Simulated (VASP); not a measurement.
# Mo6Se13 (a cell with a defect) in VASP: a series of runs, part 2 of 3

VASP 6.6.1. The steps go on from the part before.

**4. Single point, PBE, collinear spin (atoms taken out, then relaxed in part)**

File INCAR:

```
SYSTEM = Mo6Se13
PREC = Accurate
ENCUT = 520
EDIFF = 1E-6
ISMEAR = 0
SIGMA = 0.01
LREAL = Auto
LASPH = .TRUE.
NELM = 150
ALGO = Normal
ISIF = 2
LWAVE = .FALSE.
LCHARG = .FALSE.
ISPIN = 2
MAGMOM = 0 0 0 0 0 0 0 0 0 0 0 0 0 0 0 0 0.167 0 0.167 0.167 0 0 0 0 0 0 0 0 0 0.167 0 0.167 0.167 0 0 0 0 0
LORBIT = 11
LMAXMIX = 4
GGA = PE
NELECT = 325.0
NBANDS = 191
LUSENCCL = .FALSE.
```

File KPOINTS:

```
Automatic mesh
0
Gamma
  2 2 2
  0.5 0.5 0.5
```

File POSCAR:

```
Mo6Se13
1.0
   -4.9814417626      4.7933945709     -7.4957540085
    6.6419223501      1.9173578284     -7.4957540085
   -1.6604805875     -6.7107523993     -7.4957540085
Mo Se
12 26
Direct
    0.8717618175      0.9519623577      0.1760436359
    0.4135008192      0.5606590205      0.0256079714
    0.1769763069      0.8771513654      0.9454682277
    0.7170748694      0.4868852425      0.7957973223
    0.0221974821      0.4102233560      0.5673469731
    0.6419511685      0.2555364078      0.1022698579
    0.9484237040      0.1804127069      0.8709210232
    0.4846540612      0.7948932309      0.7200019071
    0.2564316925      0.1046172917      0.6385002150
    0.7916220739      0.7154378453      0.4925359808
    0.3386898270      0.3300836124      0.3308224607
    0.5661557533      0.0231155996      0.4102778463
    0.3616157825      0.9000773209      0.5154619363
    0.1307174304      0.2115119155      0.4358688488
    0.6730503771      0.8204842334      0.2845635843
    0.4413572642      0.1272156040      0.2072336669
    0.9790451368      0.7493858194      0.0545381426
    0.2820226949      0.6691789689      0.8268965309
    0.9006919888      0.5175066753      0.3647704348
    0.2109242809      0.4391535272      0.1328912907
    0.7464299484      0.0545387486      0.9747055393
    0.5160772102      0.3593209239      0.9002761022
    0.0533875130      0.9798188026      0.7426002194
    0.5887540656      0.5918490515      0.5952034180
    0.8208593854      0.2848914868      0.6699233640
    0.5098363229      0.0482978614      0.6636824768
    0.2784197965      0.3591427145      0.5835745061
    0.8206811760      0.9681898907      0.4322659503
    0.5906037241      0.2764290066      0.3564558822
    0.1235551043      0.8937751748      0.1990219817
    0.4297283523      0.8168813349      0.9745273299
    0.0451758278      0.6620166427      0.5091597902
    0.3553136364      0.5836373663      0.2774012581
    0.8958492428      0.2040023121      0.1240698967
    0.6655407736      0.5086852813      0.0496953967
    0.2026097284      0.1290652626      0.8918136220
    0.7379674681      0.7410712668      0.7444498780
    0.9702237429      0.4343107813      0.8193869275
```

Command:

```
> cat potpaw_PBE.64/Mo_sv/POTCAR potpaw_PBE.64/Se/POTCAR > POTCAR
> mpirun -np 1 vasp_std > vasp.out
```

Wall time 4.7 min (1 × NVIDIA H100 80GB with 1 thread of AMD EPYC 7R13 (Zen 3), shared host); peak memory 2.1 GiB.

It converged, with:

```yaml
Free_energy: -238.6882 eV
Largest_force: 0.046 eV/Å
Net_moment: 3.50 μB per cell
Site_moments: Mo +0.23, +0.22, +0.02 (each value once); Se +0.01, +0.00, +0.17 (each value once) μB
Valence_electrons_inside_the_program's_atomic_spheres: Mo 12.38, 12.39 (each value once); Se 3.87, 3.86, 3.82 (each value once)
```

Forces in eV/Å, atoms in the order of the input:
```
Mo  -0.013 -0.011  0.000
Mo   0.016 -0.006  0.000
Mo  -0.004 -0.009  0.000
Mo  -0.005 -0.007  0.000
Mo  -0.003  0.017  0.000
Mo  -0.003  0.008  0.000
Mo   0.008 -0.001  0.000
Mo  -0.004  0.005  0.000
Mo  -0.002 -0.006  0.000
Mo  -0.006  0.008  0.000
Mo   0.009  0.001  0.000
Mo   0.006  0.001  0.000
Se   0.000  0.000  0.030
Se   0.009 -0.001  0.033
Se  -0.004  0.008  0.033
Se  -0.002  0.011  0.041
Se  -0.010 -0.006  0.024
Se  -0.005 -0.008  0.033
Se   0.000  0.012  0.024
Se   0.010 -0.006  0.024
Se   0.013  0.006  0.038
Se  -0.012  0.008  0.038
Se   0.011 -0.004  0.041
Se  -0.009 -0.008  0.041
Se  -0.001 -0.014  0.038
Se   0.000  0.000 -0.028
Se   0.003 -0.003 -0.033
Se   0.001  0.004 -0.033
Se  -0.005  0.010 -0.044
Se  -0.010 -0.006 -0.023
Se  -0.004 -0.002 -0.033
Se   0.000  0.011 -0.023
Se   0.010 -0.006 -0.023
Se   0.013  0.006 -0.036
Se  -0.011  0.008 -0.036
Se   0.011  0.000 -0.044
Se  -0.006 -0.009 -0.044
Se  -0.001 -0.014 -0.036
```

Levels at points of the mesh, in eV from the Fermi level:
Spin up:
```
           k point  band 161  band 162  band 163  band 164  band 165  band 166  band 167  band 168
(0.25, 0.25, 0.25)     -0.31     -0.27     -0.14     -0.13     -0.03      0.97      1.05      1.08
```
Spin down:
| k point | band 157 | band 158 | band 159 | band 160 | band 161 | band 162 | band 163 | band 164 |
| --- | --- | --- | --- | --- | --- | --- | --- | --- |
| (0.25, 0.25, 0.25) | -0.79 | -0.72 | -0.72 | -0.69 | 0.03 | 0.09 | 0.17 | 0.18 |

Caveat: the cell carries a net charge on a neutralising background, which shifts energy and pressure; the cell differs from its parent crystal (atoms taken out, then relaxed in part); the cell is charged against a uniform background, so pressure and absolute levels hang on convention; a moment this small can come from the mesh or the smearing.

**5. Single point, PBE, collinear spin (atoms taken out, then relaxed in part)**

File INCAR:

```
SYSTEM = Mo6Se13
ALGO = Normal ; EDIFF = 1E-6
ENCUT = 520 ; GGA = PE
ISIF = 2 ; ISMEAR = 0
ISPIN = 2 ; LASPH = .True.
LCHARG = .True. ; LELF = .True.
LMAXMIX = 4 ; LORBIT = 11
LREAL = Auto ; LUSENCCL = .False.
LVHAR = .True. ; LWAVE = .False.
MAGMOM = 0 0 0 0 0 0 0 0 0 0 0 0 0 0 0 0 0.167 0 0.167 0.167 0 0 0 0 0 0 0 0 0 0.167 0 0.167 0.167 0 0 0 0 0 ; NBANDS = 191
NELECT = 325.0 ; NELM = 150
PREC = Accurate ; SIGMA = 0.01
```

KPOINTS is that of step 4.

Changes to POSCAR since step 4:

```diff
@@ -18,3 +18,3 @@
     0.7916220739      0.7154378453      0.4925359808
-    0.3386898270      0.3300836124      0.3308224607
+    0.3386898270      0.3300836123      0.3308224607
     0.5661557533      0.0231155996      0.4102778463
```

Command:

```
> cat potpaw_PBE.64/Mo_sv/POTCAR potpaw_PBE.64/Se/POTCAR > POTCAR
> mpirun -np 1 vasp_std > vasp.out
```

It took 5.6 min on 1 × NVIDIA H100 80GB with 1 thread of AMD EPYC 7R13 (Zen 3), shared host; peak memory 2.1 GiB.

Results (log left out):

```
Free energy                                           : -238.6882 eV
Largest force                                         : 0.046 eV/Å
Net moment                                            : 3.50 μB per cell
Site moments                                          : Mo +0.23, +0.22, +0.02 (each value once); Se +0.01, +0.00, +0.17 (each value once) μB
Valence electrons inside the program's atomic spheres : Mo 12.38, 12.39 (each value once); Se 3.87, 3.86, 3.82 (each value once)
```

Forces on the atoms (eV/Å):
```
Mo  -0.013 -0.011  0.000
Mo   0.016 -0.006  0.000
Mo  -0.004 -0.009  0.000
Mo  -0.005 -0.007  0.000
Mo  -0.003  0.017  0.000
Mo  -0.003  0.008  0.000
Mo   0.008 -0.001  0.000
Mo  -0.004  0.005  0.000
Mo  -0.002 -0.006  0.000
Mo  -0.006  0.008  0.000
Mo   0.009  0.001  0.000
Mo   0.006  0.001  0.000
Se   0.000  0.000  0.030
Se   0.009 -0.001  0.033
Se  -0.004  0.008  0.033
Se  -0.002  0.011  0.041
Se  -0.010 -0.006  0.024
Se  -0.005 -0.008  0.033
Se   0.000  0.012  0.024
Se   0.010 -0.006  0.024
Se   0.013  0.006  0.038
Se  -0.012  0.008  0.038
Se   0.011 -0.004  0.041
Se  -0.009 -0.008  0.041
Se  -0.001 -0.014  0.038
Se   0.000  0.000 -0.028
Se   0.003 -0.003 -0.033
Se   0.001  0.004 -0.033
Se  -0.005  0.010 -0.044
Se  -0.010 -0.006 -0.023
Se  -0.004 -0.002 -0.033
Se   0.000  0.011 -0.023
Se   0.010 -0.006 -0.023
Se   0.013  0.006 -0.036
Se  -0.011  0.008 -0.036
Se   0.011  0.000 -0.044
Se  -0.006 -0.009 -0.044
Se  -0.001 -0.014 -0.036
```

Levels at points of the mesh, in eV from the Fermi level:
Spin up:
| k point | band 161 | band 162 | band 163 | band 164 | band 165 | band 166 | band 167 | band 168 |
| --- | --- | --- | --- | --- | --- | --- | --- | --- |
| (0.25, 0.25, 0.25) | -0.31 | -0.27 | -0.14 | -0.13 | -0.03 | 0.97 | 1.05 | 1.08 |
Spin down:
```csv
k point,band 156,band 157,band 158,band 159,band 160,band 161,band 162,band 163,band 164,band 165
"(0.25, 0.25, 0.25)",-0.94,-0.79,-0.72,-0.72,-0.69,0.03,0.09,0.17,0.18,0.31
```

Caveat: the cell carries a net charge on a neutralising background, which shifts energy and pressure; the cell differs from its parent crystal (atoms taken out, then relaxed in part); the cell is charged against a uniform background, so pressure and absolute levels hang on convention; a moment this small can come from the mesh or the smearing.

(Continued in part 3 of 3.)
